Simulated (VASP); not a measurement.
Wanted: the native input for a VASP 6.6.1 run.

```yaml
Task: relaxation of cell and atoms
Functional: PBE
Potentials_or_basis: VASP PAW PBE potentials, release 64 (Ga_d, Bi_d, O)
Cutoff: 600 eV
k_mesh: 4 × 4 × 3
Occupations: gaussian, width 0.15 eV
Spin: no spin polarisation
Dipole_correction: no
Further_INCAR_settings: ALGO = Normal; EDIFF = 1e-07; IBRION = 2; EDIFFG = -0.08; NSW = 36; ISIF = 3
```

The structure of GaBiO2 lies in POSCAR:

```
GaBiO2
1.0
    4.1058838700      0.0000000000      0.0000000000
    0.0000000000      4.1058838700      0.0000000000
    0.0000000000      0.0000000000      4.3895528700
Ga Bi O
1 1 2
Direct
    0.5000000000      0.5000000000      0.0000000000
    0.5000000000      0.5000000000      0.5000000000
    0.0000000000      0.5000000000      0.5000000000
    0.5000000000      0.0000000000      0.5000000000
```

The cell was generated, and may not be a known phase.

These files were run (other wordings do the same):

INCAR

```
PREC = Accurate ; ENCUT = 600
EDIFF = 1E-7 ; ISMEAR = 0
SIGMA = 0.15 ; LREAL = False
LASPH = True ; NELM = 120
ALGO = Normal ; ISIF = 3
LWAVE = False ; LCHARG = False
GGA = PE ; IBRION = 2
NSW = 36 ; EDIFFG = -0.08
GGA_COMPAT = False ; NELMIN = 4
```

KPOINTS

```
Automatic mesh
0
Gamma
  4 4 3
```

Potentials or basis: VASP PAW PBE potentials, release 64 (Ga_d, Bi_d, O).

Command:

```console
$ cat potpaw_PBE.64/Ga_d/POTCAR potpaw_PBE.64/Bi_d/POTCAR potpaw_PBE.64/O/POTCAR > POTCAR
$ mpirun -np 1 vasp_std > vasp.out
```

It gave:

```
Relaxed volume                        : 26.60 Å³/atom
Relaxed cell                          : a = 4.345 Å, b = 4.345 Å, c = 5.636 Å, α = 90.00°, β = 90.00°, γ = 90.00°
Space group after relaxing (to 0.1 Å) : P4/mmm (No. 123)
Energy gained by relaxing             : 989.8 meV/atom
Ionic steps                           : 8
Pressure after relaxing               : 0.1 GPa
Band gap on the k mesh                : zero (bands 20 and 21 overlap by 0.33 eV)
```

Caveat: the k points lie up to 0.37 Å⁻¹ apart in the final cell; the volume moved by over 15 % at a fixed basis, so the end points are rough; spin-orbit coupling is left out, which moves the levels of the heavy elements.

It took 4.9 min on 1 thread of Intel(R) Xeon(R) Processor (Emerald Rapids) (shared host), peak memory 0.23 GiB.
